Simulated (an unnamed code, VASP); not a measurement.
WS2: VASP beside the unnamed code

```
W S
1.0
     3.16995    0.00000    0.00000
    -1.58497    2.74525    0.00000
     0.00000    0.00000   12.61598
W S
2 4
Cartesian
  0.0000 1.8302 3.1540
  1.5850 0.9151 9.4620
  1.5850 0.9151 4.7176
  1.5850 0.9151 1.5904
  0.0000 1.8302 11.0256
  0.0000 1.8302 7.8984
```

Change from the starting cell: uniaxial_z strain +1.0%.

Alike in both runs: task single point; functional r2SCAN; k mesh 12 × 12 × 2; occupations fermi-dirac, width 0.02 eV; non-collinear spin, spin-orbit coupling.

|  | VASP | unnamed code |
| --- | --- | --- |
| version | VASP 6.6.1 | unnamed code |
| potentials or method | VASP PAW PBE potentials, release 64 (W_sv, S) | plane waves, PAW |
| plane-wave cutoff (eV) | 550 | 500 |
| valence electrons in the cell | 52 | 52 |

```csv
,VASP,unnamed code,unnamed code less VASP
pressure (GPa),1.5,1.0,-0.52
"traceless stress, the component that is largest in VASP (GPa)",-0.46,-0.33,+0.128
rms of the force components (eV/Å),0.001,0.026,+0.0248
```

VASP's potentials were made for PBE, not for r2SCAN. Atom by atom the forces differ by 0.025 eV/Å (rms over components).

Time and hardware:

- unnamed code: 8.5 s of wall time on 1 NVIDIA H100 GPU, with 2 threads of an AMD EPYC 7R13 (Zen 3).

Each run was timed once on a shared host, so it is rough. A run may also have computed things that aren't shown. The unnamed code was a development build. These times show the scale of the cost.
